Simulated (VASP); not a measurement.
# TiN (rocksalt type) (Fm-3m) in VASP: a series of runs

The runs below take TiN (rocksalt type) through single point, relaxation of cell and atoms, with PBE.

All numbers are computed with VASP 6.6.1; they aren't measurements. Logs are shortened: lines on timing, memory, paths and dates and some standing lists are left out, and cuts for length are marked.

**1. The cell of the first run**

Symmetry: Fm-3m, No. 225, cubic system. Conventional cell: a = 4.247 Å, b = 4.247 Å, c = 4.247 Å, α = 90.00°, β = 90.00°, γ = 90.00°. Within 2.8 Å of Ti (site symmetry m-3m) lie 6 N at 2.12 Å. N (site symmetry m-3m) has 6 Ti at 2.12 Å within 2.8 Å.

**2. Single point, PBE**

INCAR reads:

```
SYSTEM = TiN
PREC = Accurate ; ENCUT = 600
EDIFF = 1E-6 ; ISMEAR = -1
SIGMA = 0.08 ; LREAL = .False.
LASPH = .True. ; NELM = 120
ALGO = Normal ; ISIF = 2
LWAVE = .False. ; LCHARG = .True.
GGA = PE ; LELF = .True.
LVHAR = .True. ; NBANDS = 16
GGA_COMPAT = .False.
```

KPOINTS reads:

```
Automatic mesh
0
Gamma
  17 17 17
  0 0 0
```

POSCAR reads:

```
TiN
1.0
    0.0000000000      2.1236374924      2.1236374924
    2.1236374924      0.0000000000      2.1236374924
    2.1236374924      2.1236374924      0.0000000000
Ti N
1 1
Direct
    0.0000000000      0.0000000000      0.0000000000
    0.5000000000      0.5000000000      0.5000000000
```

Potentials or basis: VASP PAW PBE potentials, release 64 (Ti_sv, N).

The run is started by

```console
$ cat potpaw_PBE.64/Ti_sv/POTCAR potpaw_PBE.64/N/POTCAR > POTCAR
$ mpirun -np 1 vasp_std > vasp.out
```

OUTCAR:

```text
SYSTEM = TiN
   PREC = Accurate
   ENCUT = 600
   EDIFF = 1E-6
   ISMEAR = -1
   LREAL = .False.
   LASPH = .True.
   NELM = 120
   ISIF = 2
   GGA = PE

 ion  position               nearest neighbor table
   1  0.000  0.000  0.000-   2 2.12   2 2.12   2 2.12   2 2.12   2 2.12   2 2.12
   2  0.500  0.500  0.500-   1 2.12   1 2.12   1 2.12   1 2.12   1 2.12   1 2.12

  LATTYP: Found a face centered cubic cell.
 ALAT       =     4.2472749848

  Lattice vectors:

 A1 = (   0.0000000000,   2.1236374924,   2.1236374924)
 A2 = (   2.1236374924,   0.0000000000,   2.1236374924)
 A3 = (   2.1236374924,   2.1236374924,   0.0000000000)

Analysis of symmetry for initial positions (statically):
=====================================================================
 Subroutine PRICEL returns:
 Original cell was already a primitive cell.

 Routine SETGRP: Setting up the symmetry group for a
 face centered cubic supercell.

 Subroutine GETGRP returns: Found 48 space group operations
 (whereof 48 operations were pure point group operations)
 out of a pool of 48 trial point group operations.

The static configuration has the point symmetry O_h .

Analysis of symmetry for dynamics (positions and initial velocities):
=====================================================================
 Subroutine PRICEL returns:
 Original cell was already a primitive cell.

 Routine SETGRP: Setting up the symmetry group for a
 face centered cubic supercell.

 Subroutine GETGRP returns: Found 48 space group operations
 (whereof 48 operations were pure point group operations)
 out of a pool of 48 trial point group operations.

The dynamic configuration has the point symmetry O_h .

 Subroutine INISYM returns: Found 48 space group operations
 (whereof 48 operations are pure point group operations),
 and found     1 'primitive' translations

----------------------------------------------------------------------------------------

                                     Primitive cell

  volume of cell :      19.1545

  direct lattice vectors                    reciprocal lattice vectors
     0.000000000  2.123637492  2.123637492    -0.235445080  0.235445080  0.235445080
     2.123637492  0.000000000  2.123637492     0.235445080 -0.235445080  0.235445080
     2.123637492  2.123637492  0.000000000     0.235445080  0.235445080 -0.235445080

  length of vectors
     3.003276943  3.003276943  3.003276943     0.407802842  0.407802842  0.407802842

  position of ions in fractional coordinates (direct lattice)
     0.000000000  0.000000000  0.000000000
     0.500000000  0.500000000  0.500000000

  ion indices of the primitive-cell ions
   primitive index   ion index
                 1           1
                 2           2

----------------------------------------------------------------------------------------

 KPOINTS: Automatic mesh

Automatic generation of k-mesh.
 Grid dimensions read from file:
 generate k-points for:   17   17   17

 Generating k-lattice:

  Cartesian coordinates                     Fractional coordinates (reciprocal lattice)
    -0.013849711  0.013849711  0.013849711     0.058823529  0.000000000  0.000000000
     0.013849711 -0.013849711  0.013849711     0.000000000  0.058823529  0.000000000
     0.013849711  0.013849711 -0.013849711     0.000000000  0.000000000  0.058823529

  Length of vectors
     0.023988402  0.023988402  0.023988402

  Shift w.r.t. Gamma in fractional coordinates (k-lattice)
     0.000000000  0.000000000  0.000000000

 Subroutine IBZKPT returns following result:
 ===========================================

 Found    165 irreducible k-points:

 Following reciprocal coordinates:
            Coordinates               Weight
  0.000000  0.000000  0.000000      1.000000
  0.058824  0.000000  0.000000      8.000000
  0.117647  0.000000  0.000000      8.000000
  0.176471  0.000000  0.000000      8.000000
  0.235294  0.000000  0.000000      8.000000
  0.294118  0.000000  0.000000      8.000000
[... 16 lines left out ...]
 -0.176471  0.058824  0.000000     24.000000
 -0.117647  0.058824  0.000000     24.000000
 [... further k-points ...]
   k-points           NKPTS =    165   k-points in BZ     NKDIM =    165   number of bands    NBANDS=     16
   number of dos      NEDOS =    301   number of ions     NIONS =      2
   total plane-waves  NPLWV =  13824
   dimension x,y,z NGX =    24 NGY =   24 NGZ =   24
   dimension x,y,z NGXF=    48 NGYF=   48 NGZF=   48
   ions per type =               1   1
   NGX,Y,Z   is equivalent  to a cutoff of  13.29, 13.29, 13.29 a.u.
   NGXF,Y,Z  is equivalent  to a cutoff of  26.57, 26.57, 26.57 a.u.
 SYSTEM =  TiN
   PREC   = accura    normal or accurate (medium, high low for compatibility)
   ISTART =      0    job   : 0-new  1-cont  2-samecut
   ICHARG =      2    charge: 1-file 2-atom 10-const
   ISPIN  =      1    spin polarized calculation?
   LNONCOLLINEAR =      F non collinear calculations
   LSORBIT =      F    spin-orbit coupling
   LASPH  =      T    aspherical Exc in radial PAW
   ENCUT  =  600.0 eV  44.10 Ry    6.64 a.u.   6.00  6.00  6.00*2*pi/ulx,y,z
   NELM   =    120;   NELMIN=  2; NELMDL= -5     # of ELM steps
   EDIFF  = 0.1E-05   stopping-criterion for ELM
   LREAL  =      F    real-space projection
   EDIFFG = 0.1E-04   stopping-criterion for IOM
   NSW    =      0    number of steps for IOM
   IBRION =     -1    ionic relax: 0-MD 1-quasi-New 2-CG
   NFREE  =      0    steps in history (QN), initial steepest desc. (CG)
   ISIF   =      2    stress and relaxation
   ISYM   =      2    0-nonsym 1-usesym 2-fastsym
   POTIM  = 0.5000    time-step for ionic-motion
   TEBEG  =    0.0;   TEEND  =   0.0 temperature during run
   PSTRESS=    0.0 pullay stress
   NELECT =      17.0000    total number of electrons
   NUPDOWN=      -1.0000    fix difference up-down
   EMIN   =  10.00;   EMAX   =-10.00  energy-range for DOS
   EFERMI =   0.00;   METHOD = LEGACY
   ISMEAR =    -1;   SIGMA  =   0.08  broadening in eV -4-tet -1-fermi 0-gaus
   EFERMI_NEDOS =   21; number of points for ismear=-14 and -15
   IALGO  =     38    algorithm
   IMIX   =      4    mixing-type and parameters
     AMIX     =   0.40;   BMIX     =  1.00
     AMIX_MAG =   1.60;   BMIX_MAG =  1.00
  volume/ion in A,a.u.               =       9.58        64.63
  Fermi-wavevector in a.u.,A,eV,Ry     =   1.573261  2.973032 33.676459  2.475150
  Thomas-Fermi vector in A             =   2.674572
   LORBIT       =      0    0 simple, 1 ext, 2 COOP (PROOUT), +10 PAW based schemes
   GGA     = PE    functional components
   LHFCALC =     F    Hartree Fock is set to
   AEXX    =    0.0000 exact exchange contribution
   IVDW    =     0    specifies the selected vdW correction
   LEPSILON=     F    determine dielectric tensor
   LRPA    =     F    only Hartree local field effects (RPA)
 non-spin polarized calculation
  energy-cutoff  :      600.00
  volume of cell :       19.15
 maximum number of plane-waves:       652
   NGX = 11   NGY = 11   NGZ = 11

 number of electron      17.0000002 magnetization

 Free energy of the ion-electron system (eV)
  ---------------------------------------------------
  ext. energy  EPLUGINS =         0.00000000
  ---------------------------------------------------
  free energy    TOTEN  =       -19.64736070 eV

  energy without entropy =      -19.62961922  energy(sigma->0) =      -19.63848996

 E-fermi :  11.3951     XC(G=0): -12.9981

 val. band max:       11.3941038034   @ k =  -0.1176   0.0588   0.0000
 cond. band min:      11.4048800650   @ k =   0.1765   0.0000   0.0000
 fundamental gap:      0.0107762617
 Fermi energy:        11.3950858628

 k-point     1 :       0.0000    0.0000    0.0000
  band No.  band energies     occupation
      1     -46.4803      2.00000
      2     -22.4632      2.00000
      3     -22.4632      2.00000
      4     -22.4632      2.00000
      5      -5.6817      2.00000
      6       9.3578      2.00000
[... 8 lines left out ...]
     15      24.5574      0.00000
     16      31.0851      0.00000

 k-point     2 :       0.0588    0.0000    0.0000
  band No.  band energies     occupation
      1     -46.4771      2.00000
      2     -22.4857      2.00000
      3     -22.4651      2.00000
      4     -22.4651      2.00000
      5      -5.6146      2.00000
      6       8.9563      2.00000
[... 8 lines left out ...]
     15      24.6088      0.00000
     16      30.9927      0.00000

 k-point     3 :       0.1176    0.0000    0.0000
  band No.  band energies     occupation
      1     -46.4680      2.00000
      2     -22.5497      2.00000
      3     -22.4705      2.00000
      4     -22.4705      2.00000
      5      -5.4190      2.00000
      6       8.1099      2.00000
[... 8 lines left out ...]
     15      24.6738      0.00000
     16      30.6792      0.00000

 k-point     4 :       0.1765    0.0000    0.0000
  band No.  band energies     occupation
      1     -46.4542      2.00000
      2     -22.6453      2.00000
      3     -22.4786      2.00000
      4     -22.4786      2.00000
      5      -5.1119      2.00000
      6       7.1200      2.00000
[... 8 lines left out ...]
     15      24.5767      0.00000
     16      30.0538      0.00000
[... 324 lines left out ...]
 k-point    22 :      -0.2353    0.0588    0.0000
  band No.  band energies     occupation
      1     -46.4295      2.00000
      2     -22.7981      2.00000
      3     -22.5152      2.00000
      4     -22.4835      2.00000
      5      -4.5463      2.00000
      6       5.7156      2.00000
[... 8 lines left out ...]
     15      24.2476      0.00000
     16      28.1555      0.00000

 k-point    23 :      -0.1765    0.0588    0.0000
  band No.  band energies     occupation
      1     -46.4465      2.00000
      2     -22.6865      2.00000
      3     -22.5031      2.00000
      4     -22.4740      2.00000
      5      -4.9463      2.00000
      6       6.6390      2.00000
[... 8 lines left out ...]
     15      24.5140      0.00000
     16      28.9994      0.00000

 k-point    24 :      -0.1176    0.0588    0.0000
  band No.  band energies     occupation
      1     -46.4613      2.00000
      2     -22.5876      2.00000
      3     -22.4903      2.00000
      4     -22.4673      2.00000
      5      -5.2762      2.00000
      6       7.5578      2.00000
[... 8 lines left out ...]
     15      24.6881      0.00000
     16      29.7715      0.00000

 [... further k-points ...]

------------------------ aborting loop because EDIFF is reached ----------------------------------------

  FORCE on cell =-STRESS in cart. coord.  units (eV):
  Direction    XX          YY          ZZ          XY          YZ          ZX
  --------------------------------------------------------------------------------------
  -------------------------------------------------------------------------------------
  Total        0.0411548      0.0411548      0.0411548     -0.0000000     -0.0000000      0.0000000
  in kB        3.4423870      3.4423870      3.4423870     -0.0000000     -0.0000000      0.0000000
  external PRESSURE =       3.4423870 kB  Pullay stress =       0.0000000 kB

 VOLUME and BASIS-vectors are now :
 -----------------------------------------------------------------------------
  energy-cutoff  :      600.00
  volume of cell :       19.15
      direct lattice vectors                 reciprocal lattice vectors
     0.000000000  2.123637492  2.123637492    -0.235445080  0.235445080  0.235445080
     2.123637492  0.000000000  2.123637492     0.235445080 -0.235445080  0.235445080
     2.123637492  2.123637492  0.000000000     0.235445080  0.235445080 -0.235445080

 POSITION                                       TOTAL-FORCE (eV/Angst)
 -----------------------------------------------------------------------------------
      0.00000      0.00000      0.00000        -0.000000     -0.000000      0.000000
      2.12364      2.12364      2.12364         0.000000      0.000000     -0.000000
 -----------------------------------------------------------------------------------
    total drift:                                0.000000     -0.000000     -0.000000

  FREE ENERGIE OF THE ION-ELECTRON SYSTEM (eV)
  ---------------------------------------------------
  free  energy   TOTEN  =       -19.6473606981 eV

  energy  without entropy=      -19.6296192212  energy(sigma->0) =      -19.63848996
```

It used 56 s of CPU time on 1 thread of Intel Xeon 8481C, on a shared host.

Results:

| Property | Result |
| --- | --- |
| Free energy | -19.6474 eV |
| Pressure | 0.3 GPa |
| Band gap on the k mesh | zero (an odd number of electrons rules out a gap without spin polarisation) |

Caveat: an odd number of electrons without spin polarisation forces a metal; a magnetic or distorted state may lie lower.

**3. Relaxation of cell and atoms, PBE**

This run uses another cell than the first one, of 10.00 Å³/atom.

INCAR reads:

```
ALGO = Normal ; EDIFF = 1E-7
EDIFFG = -0.005 ; ENCUT = 600
GGA = PE ; GGA_COMPAT = False
IBRION = 2 ; ISIF = 3
ISMEAR = -1 ; LASPH = True
LCHARG = False ; LREAL = False
LWAVE = False ; NELM = 120
NELMIN = 4 ; NSW = 60
PREC = Accurate ; SIGMA = 0.08
```

KPOINTS reads:

```
k-points
0
Gamma
  17 17 17
```

POSCAR reads:

```
TiN
1.0
    0.0000000000      2.1544346900      2.1544346900
    2.1544346900      0.0000000000      2.1544346900
    2.1544346900      2.1544346900      0.0000000000
Ti N
1 1
Direct
    0.0000000000      0.0000000000      0.0000000000
    0.5000000000      0.5000000000      0.5000000000
```

Potentials or basis: VASP PAW PBE potentials, release 64 (Ti_sv, N).

The run is started by

```console
$ cat potpaw_PBE.64/Ti_sv/POTCAR potpaw_PBE.64/N/POTCAR > POTCAR
$ mpirun -np 1 vasp_std > vasp.out
```

OUTCAR:

```text
EDIFF = 1E-7
   EDIFFG = -0.005
   ENCUT = 600
   GGA = PE
   IBRION = 2
   ISIF = 3
   ISMEAR = -1
   LASPH = True
   LREAL = False
   NELM = 120
   NELMIN = 4
   NSW = 60
   PREC = Accurate

 ion  position               nearest neighbor table
   1  0.000  0.000  0.000-   2 2.15   2 2.15   2 2.15   2 2.15   2 2.15   2 2.15
   2  0.500  0.500  0.500-   1 2.15   1 2.15   1 2.15   1 2.15   1 2.15   1 2.15

  LATTYP: Found a face centered cubic cell.
 ALAT       =     4.3088693800

  Lattice vectors:

 A1 = (   0.0000000000,   2.1544346900,   2.1544346900)
 A2 = (   2.1544346900,   0.0000000000,   2.1544346900)
 A3 = (   2.1544346900,   2.1544346900,   0.0000000000)

Analysis of symmetry for initial positions (statically):
=====================================================================
 Subroutine PRICEL returns:
 Original cell was already a primitive cell.
[... 302 lines left out ...]
      6       9.3477      2.00000
      7       9.3477      2.00000
      8       9.3477      2.00000
      9      10.7743      1.99902
     10      10.7743      1.99902
     11      10.7743      1.99902
     12      11.9573      0.00154
[... 331 lines left out ...]
 k-point    24 :      -0.1176    0.0588    0.0000
  band No.  band energies     occupation
      1     -46.4738      2.00000
      2     -22.6003      2.00000
      3     -22.5033      2.00000
      4     -22.4804      2.00000
      5      -5.2829      2.00000
      6       7.5489      2.00000
      7       7.9807      2.00000
      8       8.3611      2.00000
      9      11.0510      1.96929
     10      11.3828      1.00628
     11      11.6159      0.10429
     12      12.8691      0.00000

 [... further k-points ...]

------------------------ aborting loop because EDIFF is reached ----------------------------------------

  FORCE on cell =-STRESS in cart. coord.  units (eV):
  Direction    XX          YY          ZZ          XY          YZ          ZX
  --------------------------------------------------------------------------------------
  -------------------------------------------------------------------------------------
  Total        0.0079388      0.0079388      0.0079388      0.0000000      0.0000000     -0.0000000
  in kB        0.6634886      0.6634886      0.6634886      0.0000000      0.0000000     -0.0000000
  external PRESSURE =       0.6634886 kB  Pullay stress =       0.0000000 kB
[... 17 lines left out ...]
  FREE ENERGIE OF THE ION-ELECTRON SYSTEM (eV)
  ---------------------------------------------------
  free  energy   TOTEN  =       -19.6490766869 eV

  energy  without entropy=      -19.6313131655  energy(sigma->0) =      -19.64019493

 reached required accuracy - stopping structural energy minimisation
```

OSZICAR:

```text
N       E                     dE             d eps       ncg     rms          rms(c)
DAV:   1     0.153227598070E+03    0.15323E+03   -0.96590E+03  3960   0.184E+03
DAV:   2    -0.102924286839E+02   -0.16352E+03   -0.15631E+03  4144   0.442E+02
DAV:   3    -0.241211667894E+02   -0.13829E+02   -0.13527E+02  4936   0.126E+02
[... 45 lines left out ...]
DAV:   4    -0.196490728946E+02   -0.74407E-06   -0.22368E-05  4188   0.560E-02    0.679E-03
DAV:   5    -0.196490749067E+02   -0.20121E-05   -0.32303E-06  6108   0.187E-02    0.419E-03
DAV:   6    -0.196490752269E+02   -0.32020E-06   -0.26606E-07  3560   0.479E-03    0.420E-03
DAV:   7    -0.196490766440E+02   -0.14170E-05   -0.14734E-06  4828   0.109E-02    0.104E-03
DAV:   8    -0.196490766869E+02   -0.42923E-07   -0.37571E-07  4452   0.468E-03
   4 F= -.19649077E+02 E0= -.19640195E+02  d E =-.283023E-01
```

Run time: 4 min. Hardware: 1 thread of Intel Xeon 8481C, shared host; peak memory 0.19 GiB.

What came out:

| Item | Value |
| --- | --- |
| Free energy | -19.6491 eV |
| Relaxed volume | 9.59 Å³/atom |
| Relaxed cell | a = 3.004 Å, b = 3.004 Å, c = 3.004 Å, α = 60.00°, β = 60.00°, γ = 60.00° |
| Space group after relaxing (to 0.1 Å) | Fm-3m (No. 225) |
| Energy gained by relaxing | 14.2 meV/atom |
| Ionic steps | 4 |
| Pressure after relaxing | 0.1 GPa |
| Band gap on the k mesh | zero (an odd number of electrons rules out a gap without spin polarisation) |

Step by step:
| step | energy change (eV) | largest force (eV/Å) | pressure (GPa) | volume (Å³) |
| --- | --- | --- | --- | --- |
| 1 | 0.0000 | 0.0000 | -10.60 | 20.00 |
| 2 | 0.0241 | 0.0000 | 17.11 | 18.15 |
| 3 | -0.0283 | 0.0000 | -0.15 | 19.19 |
| 4 | -0.0283 | 0.0000 | 0.07 | 19.17 |

Final structure:
```xyz
2
Lattice="0.0000 2.1242 2.1242 2.1242 0.0000 2.1242 2.1242 2.1242 0.0000" Properties=species:S:1:pos:R:3 pbc="T T T"
Ti    2.1242    0.0000    2.1242
N     2.1242    2.1242    2.1242
```

Caveat: an odd number of electrons without spin polarisation forces a metal; a magnetic or distorted state may lie lower.
